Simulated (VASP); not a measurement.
# ZnS (I-4m2) in VASP: single point with PBEsol

Aim: the single point of ZnS with PBEsol.

Program: VASP 6.6.1. These are calculated values, not measurements. Logs are shortened: lines on timing, memory, paths and dates and some standing lists are left out, and cuts for length are marked.

## Step 1: The cell of the first run

Symmetry: I-4m2, No. 119, tetragonal system. Conventional cell: a = 3.803 Å, b = 3.803 Å, c = 5.331 Å, α = 90.00°, β = 90.00°, γ = 90.00°. Within 3.1 Å of Zn (site symmetry -4m2) lie 4 S at 2.32 Å. S (site symmetry -4m2) has 4 Zn at 2.32 Å within 3.1 Å.

## Step 2: Single point, PBEsol

Input file INCAR:

```
  ALGO = Normal
  EDIFF = 1E-6
  ENCUT = 500
  GGA = PS
  GGA_COMPAT = False
  ISIF = 2
  ISMEAR = 0
  LASPH = True
  LCHARG = True
  LELF = True
  LREAL = False
  LVHAR = True
  LWAVE = False
  NBANDS = 16
  NELM = 120
  PREC = Accurate
  SIGMA = 0.01
```

Input file KPOINTS:

```
k-points
0
Gamma
  8 8 8
```

Input file POSCAR:

```
ZnS
1.0
    0.0000000000      2.6891196272      2.6653014361
    2.6891196272      0.0000000000      2.6653014361
    2.6891196272      2.6891196272      0.0000000000
Zn S
1 1
Direct
    0.0000000000      0.0000000000      0.0000000000
    0.2500000000      0.2500000000      0.2500000000
```

Potentials or basis: VASP PAW PBE potentials, release 64 (Zn, S).

Launch:

```
cat potpaw_PBE.64/Zn/POTCAR potpaw_PBE.64/S/POTCAR > POTCAR
mpirun -np 1 vasp_std > vasp.out
```

OUTCAR:

```text
EDIFF = 1E-6
   ENCUT = 500
   GGA = PS
   ISIF = 2
   ISMEAR = 0
   LASPH = True
   LREAL = False
   NELM = 120
   PREC = Accurate

 ion  position               nearest neighbor table
   1  0.000  0.000  0.000-   2 2.32   2 2.32   2 2.32   2 2.32
   2  0.250  0.250  0.250-   1 2.32   1 2.32   1 2.32   1 2.32

  LATTYP: Found a body centered tetragonal cell.
 ALAT       =     3.8029894476
 C/A-ratio  =     1.4016875265

  Lattice vectors:

 A1 = (   0.0000000000,  -2.6891196272,  -2.6653014361)
 A2 = (   0.0000000000,   2.6891196272,  -2.6653014361)
 A3 = (   2.6891196272,   0.0000000000,   2.6653014361)

Analysis of symmetry for initial positions (statically):
=====================================================================
 Subroutine PRICEL returns:
 Original cell was already a primitive cell.

 Routine SETGRP: Setting up the symmetry group for a
 body centered tetragonal supercell.

 Subroutine GETGRP returns: Found  8 space group operations
 (whereof  8 operations were pure point group operations)
 out of a pool of 16 trial point group operations.

The static configuration has the point symmetry D_2d.

Analysis of symmetry for dynamics (positions and initial velocities):
=====================================================================
 Subroutine PRICEL returns:
 Original cell was already a primitive cell.

 Routine SETGRP: Setting up the symmetry group for a
 body centered tetragonal supercell.

 Subroutine GETGRP returns: Found  8 space group operations
 (whereof  8 operations were pure point group operations)
 out of a pool of 16 trial point group operations.

The dynamic configuration has the point symmetry D_2d.

 Subroutine INISYM returns: Found  8 space group operations
 (whereof  8 operations are pure point group operations),
 and found     1 'primitive' translations

----------------------------------------------------------------------------------------

                                     Primitive cell

  volume of cell :      38.5475

  direct lattice vectors                    reciprocal lattice vectors
     0.000000000  2.689119627  2.665301436    -0.185934458  0.185934458  0.187596042
     2.689119627  0.000000000  2.665301436     0.185934458 -0.185934458  0.187596042
     2.689119627  2.689119627  0.000000000     0.185934458  0.185934458 -0.187596042

  length of vectors
     3.786184902  3.786184902  3.802989448     0.323010093  0.323010093  0.323010093

  position of ions in fractional coordinates (direct lattice)
     0.000000000  0.000000000  0.000000000
     0.250000000  0.250000000  0.250000000

  ion indices of the primitive-cell ions
   primitive index   ion index
                 1           1
                 2           2

----------------------------------------------------------------------------------------

 KPOINTS: k-points

Automatic generation of k-mesh.
 Grid dimensions read from file:
 generate k-points for:    8    8    8

 Generating k-lattice:

  Cartesian coordinates                     Fractional coordinates (reciprocal lattice)
    -0.023241807  0.023241807  0.023449505     0.125000000  0.000000000  0.000000000
     0.023241807 -0.023241807  0.023449505     0.000000000  0.125000000  0.000000000
     0.023241807  0.023241807 -0.023449505     0.000000000  0.000000000  0.125000000

  Length of vectors
     0.040376262  0.040376262  0.040376262

  Shift w.r.t. Gamma in fractional coordinates (k-lattice)
     0.000000000  0.000000000  0.000000000

 Subroutine IBZKPT returns following result:
 ===========================================

 Found     59 irreducible k-points:

 Following reciprocal coordinates:
            Coordinates               Weight
  0.000000  0.000000  0.000000      1.000000
  0.125000  0.000000  0.000000      8.000000
  0.250000  0.000000  0.000000      8.000000
  0.375000  0.000000  0.000000      8.000000
  0.500000  0.000000  0.000000      4.000000
  0.125000  0.125000  0.000000      2.000000
[... 16 lines left out ...]
  0.250000  0.000000  0.125000     16.000000
  0.375000  0.000000  0.125000     16.000000
 [... further k-points ...]
   k-points           NKPTS =     59   k-points in BZ     NKDIM =     59   number of bands    NBANDS=     16
   number of dos      NEDOS =    301   number of ions     NIONS =      2
   total plane-waves  NPLWV =  21952
   dimension x,y,z NGX =    28 NGY =   28 NGZ =   28
   dimension x,y,z NGXF=    56 NGYF=   56 NGZF=   56
   ions per type =               1   1
   NGX,Y,Z   is equivalent  to a cutoff of  12.29, 12.29, 12.24 a.u.
   NGXF,Y,Z  is equivalent  to a cutoff of  24.59, 24.59, 24.48 a.u.
 SYSTEM =  unknown system
   PREC   = accura    normal or accurate (medium, high low for compatibility)
   ISTART =      0    job   : 0-new  1-cont  2-samecut
   ICHARG =      2    charge: 1-file 2-atom 10-const
   ISPIN  =      1    spin polarized calculation?
   LNONCOLLINEAR =      F non collinear calculations
   LSORBIT =      F    spin-orbit coupling
   LASPH  =      T    aspherical Exc in radial PAW
   ENCUT  =  500.0 eV  36.75 Ry    6.06 a.u.   6.90  6.90  6.93*2*pi/ulx,y,z
   NELM   =    120;   NELMIN=  2; NELMDL= -5     # of ELM steps
   EDIFF  = 0.1E-05   stopping-criterion for ELM
   LREAL  =      F    real-space projection
   EDIFFG = 0.1E-04   stopping-criterion for IOM
   NSW    =      0    number of steps for IOM
   IBRION =     -1    ionic relax: 0-MD 1-quasi-New 2-CG
   NFREE  =      0    steps in history (QN), initial steepest desc. (CG)
   ISIF   =      2    stress and relaxation
   ISYM   =      2    0-nonsym 1-usesym 2-fastsym
   POTIM  = 0.5000    time-step for ionic-motion
   TEBEG  =    0.0;   TEEND  =   0.0 temperature during run
   PSTRESS=    0.0 pullay stress
   NELECT =      18.0000    total number of electrons
   NUPDOWN=      -1.0000    fix difference up-down
   EMIN   =  10.00;   EMAX   =-10.00  energy-range for DOS
   EFERMI =   0.00;   METHOD = LEGACY
   ISMEAR =     0;   SIGMA  =   0.01  broadening in eV -4-tet -1-fermi 0-gaus
   EFERMI_NEDOS =   21; number of points for ismear=-14 and -15
   IALGO  =     38    algorithm
   IMIX   =      4    mixing-type and parameters
     AMIX     =   0.40;   BMIX     =  1.00
     AMIX_MAG =   1.60;   BMIX_MAG =  1.00
  volume/ion in A,a.u.               =      19.27       130.07
  Fermi-wavevector in a.u.,A,eV,Ry     =   1.270087  2.400116 21.947844  1.613121
  Thomas-Fermi vector in A             =   2.403093
   LORBIT       =      0    0 simple, 1 ext, 2 COOP (PROOUT), +10 PAW based schemes
   GGA     = PS    functional components
   LHFCALC =     F    Hartree Fock is set to
   AEXX    =    0.0000 exact exchange contribution
   IVDW    =     0    specifies the selected vdW correction
   LEPSILON=     F    determine dielectric tensor
   LRPA    =     F    only Hartree local field effects (RPA)
 non-spin polarized calculation
 Gauss-broadening in eV      SIGMA  =   0.01
  energy-cutoff  :      500.00
  volume of cell :       38.55
 maximum number of plane-waves:       990
   NGX = 13   NGY = 13   NGZ = 13

 number of electron      18.0000015 magnetization

 Free energy of the ion-electron system (eV)
  ---------------------------------------------------
  ext. energy  EPLUGINS =         0.00000000
  ---------------------------------------------------
  free energy    TOTEN  =        -7.58821724 eV

  energy without entropy =       -7.58821724  energy(sigma->0) =       -7.58821724

 E-fermi :   2.3875     XC(G=0):  -9.9594

 val. band max:        2.2540794554   @ k =   0.0000   0.0000   0.0000
 cond. band min:       4.3112112763   @ k =   0.0000   0.0000   0.0000
 fundamental gap:      2.0571318209
 Fermi energy:         2.3875179742

 k-point     1 :       0.0000    0.0000    0.0000
  band No.  band energies     occupation
      1     -11.0876      2.00000
      2      -4.2372      2.00000
      3      -4.2372      2.00000
      4      -4.2319      2.00000
      5      -3.7101      2.00000
      6      -3.7069      2.00000
[... 8 lines left out ...]
     15      13.9926      0.00000
     16      14.0801      0.00000

 k-point     2 :       0.1250    0.0000    0.0000
  band No.  band energies     occupation
      1     -10.9641      2.00000
      2      -4.2383      2.00000
      3      -4.2153      2.00000
      4      -4.2111      2.00000
      5      -3.7117      2.00000
      6      -3.7092      2.00000
[... 8 lines left out ...]
     15      13.4134      0.00000
     16      14.7943      0.00000

 k-point     3 :       0.2500    0.0000    0.0000
  band No.  band energies     occupation
      1     -10.6402      2.00000
      2      -4.2004      2.00000
      3      -4.1675      2.00000
      4      -4.1620      2.00000
      5      -3.7075      2.00000
      6      -3.7069      2.00000
[... 8 lines left out ...]
     15      13.1665      0.00000
     16      14.2778      0.00000

 k-point     4 :       0.3750    0.0000    0.0000
  band No.  band energies     occupation
      1     -10.2696      2.00000
      2      -4.1304      2.00000
      3      -4.1235      2.00000
      4      -3.9894      2.00000
      5      -3.6901      2.00000
      6      -3.6881      2.00000
[... 8 lines left out ...]
     15      14.2902      0.00000
     16      14.3122      0.00000
[... 324 lines left out ...]
 k-point    22 :       0.1250    0.0000    0.1250
  band No.  band energies     occupation
      1     -10.9238      2.00000
      2      -4.2620      2.00000
      3      -4.1966      2.00000
      4      -4.1905      2.00000
      5      -3.7276      2.00000
      6      -3.6961      2.00000
[... 8 lines left out ...]
     15      14.2329      0.00000
     16      15.3274      0.00000

 k-point    23 :       0.2500    0.0000    0.1250
  band No.  band energies     occupation
      1     -10.6664      2.00000
      2      -4.2588      2.00000
      3      -4.1461      2.00000
      4      -4.1391      2.00000
      5      -3.7364      2.00000
      6      -3.6856      2.00000
[... 8 lines left out ...]
     15      14.1805      0.00000
     16      15.8239      0.00000

 k-point    24 :       0.3750    0.0000    0.1250
  band No.  band energies     occupation
      1     -10.3057      2.00000
      2      -4.1728      2.00000
      3      -4.0965      2.00000
      4      -4.0521      2.00000
      5      -3.7095      2.00000
      6      -3.6734      2.00000
[... 8 lines left out ...]
     15      14.9337      0.00000
     16      15.2076      0.00000

 [... further k-points ...]

------------------------ aborting loop because EDIFF is reached ----------------------------------------

  FORCE on cell =-STRESS in cart. coord.  units (eV):
  Direction    XX          YY          ZZ          XY          YZ          ZX
  --------------------------------------------------------------------------------------
  -------------------------------------------------------------------------------------
  Total       -0.0456363     -0.0456363      0.0426173      0.0000000      0.0000000      0.0000000
  in kB       -1.8968123     -1.8968123      1.7713320      0.0000000      0.0000000      0.0000000
  external PRESSURE =      -0.6740975 kB  Pullay stress =       0.0000000 kB

 VOLUME and BASIS-vectors are now :
 -----------------------------------------------------------------------------
  energy-cutoff  :      500.00
  volume of cell :       38.55
      direct lattice vectors                 reciprocal lattice vectors
     0.000000000  2.689119627  2.665301436    -0.185934458  0.185934458  0.187596042
     2.689119627  0.000000000  2.665301436     0.185934458 -0.185934458  0.187596042
     2.689119627  2.689119627  0.000000000     0.185934458  0.185934458 -0.187596042

 POSITION                                       TOTAL-FORCE (eV/Angst)
 -----------------------------------------------------------------------------------
      0.00000      0.00000      0.00000        -0.000000     -0.000000     -0.000000
      1.34456      1.34456      1.33265         0.000000      0.000000      0.000000
 -----------------------------------------------------------------------------------
    total drift:                                0.000001      0.000001      0.000001

  FREE ENERGIE OF THE ION-ELECTRON SYSTEM (eV)
  ---------------------------------------------------
  free  energy   TOTEN  =        -7.5882172430 eV

  energy  without entropy=       -7.5882172430  energy(sigma->0) =       -7.58821724
```

Wall time 13 s (1 thread of Intel Xeon 6975P-C (Granite Rapids), shared host); peak memory 0.17 GiB.

Results:

| Item | Value |
| --- | --- |
| Free energy | -7.5882 eV |
| Pressure | -0.1 GPa |
| Band gap on the k mesh | 2.06 eV |

Stress tensor (GPa, compression positive):
```
-0.19  0.00  0.00
 0.00 -0.19  0.00
 0.00  0.00  0.18
```

Levels at points of the mesh, in eV from the valence-band top:
```tsv
k point	band 6	band 7	band 8	band 9	band 10	band 11	band 12	band 13
(0.00, 0.00, 0.00)	-5.96	-0.03	-0.03	0.00	2.06	6.27	6.27	6.27
(0.50, 0.00, 0.00)	-5.76	-5.54	-0.96	-0.91	3.22	6.76	6.84	8.76
(0.50, 0.50, 0.00)	-5.73	-4.69	-2.39	-2.39	3.13	3.88	11.04	12.00
(0.50, 0.00, 0.50)	-5.74	-4.74	-2.35	-2.33	3.18	3.97	10.94	11.98
```

Caveat: the PAW data sets were made with another functional, which shifts forces and pressure a little.
